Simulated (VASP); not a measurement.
Write the native input for VASP 6.6.1 that does the following.

- Task: single point
- Functional: PBEsol
- Potentials or basis: VASP PAW PBE potentials, release 64 (As, Al)
- Cutoff: 500 eV
- k mesh: 8 × 8 × 8
- Occupations: fermi-dirac, width 0.05 eV
- Spin: no spin polarisation
- Dipole correction: no
- Further INCAR settings: ALGO = Normal; EDIFF = 1e-06; NBANDS = 11

The structure of AlAs lies in POSCAR:

```
AlAs
1.0
    0.0000000000      2.8372982330      2.8372982330
    2.8372982330      0.0000000000      2.8372982330
    2.8372982330      2.8372982330      0.0000000000
As Al
1 1
Direct
    0.7500000000      0.7500000000      0.7500000000
    0.0000000000      0.0000000000      0.0000000000
```

These files were run (other wordings do the same):

INCAR

```
PREC = Accurate ; ENCUT = 500
EDIFF = 1E-6 ; ISMEAR = -1
SIGMA = 0.05 ; LREAL = F
LASPH = T ; NELM = 120
ALGO = Normal ; ISIF = 2
LWAVE = F ; LCHARG = F
GGA = PS ; NBANDS = 11
GGA_COMPAT = F
```

KPOINTS

```
Automatic mesh
0
Gamma
  8 8 8
```

Potentials or basis: VASP PAW PBE potentials, release 64 (As, Al).

Command:

```console
$ cat potpaw_PBE.64/As/POTCAR potpaw_PBE.64/Al/POTCAR > POTCAR
$ mpirun -np 1 vasp_std > vasp.out
```

It gave:

The pressure is 0.3 GPa and the band gap on the k mesh is 1.33 eV, indirect (least direct gap 1.92 eV).

Caveat: the PAW data sets were made with another functional, which shifts forces and pressure a little.

It took 14 s on 1 thread of Intel(R) Xeon(R) Platinum 8488C (Sapphire Rapids), with other jobs on the host, peak memory 0.17 GiB.
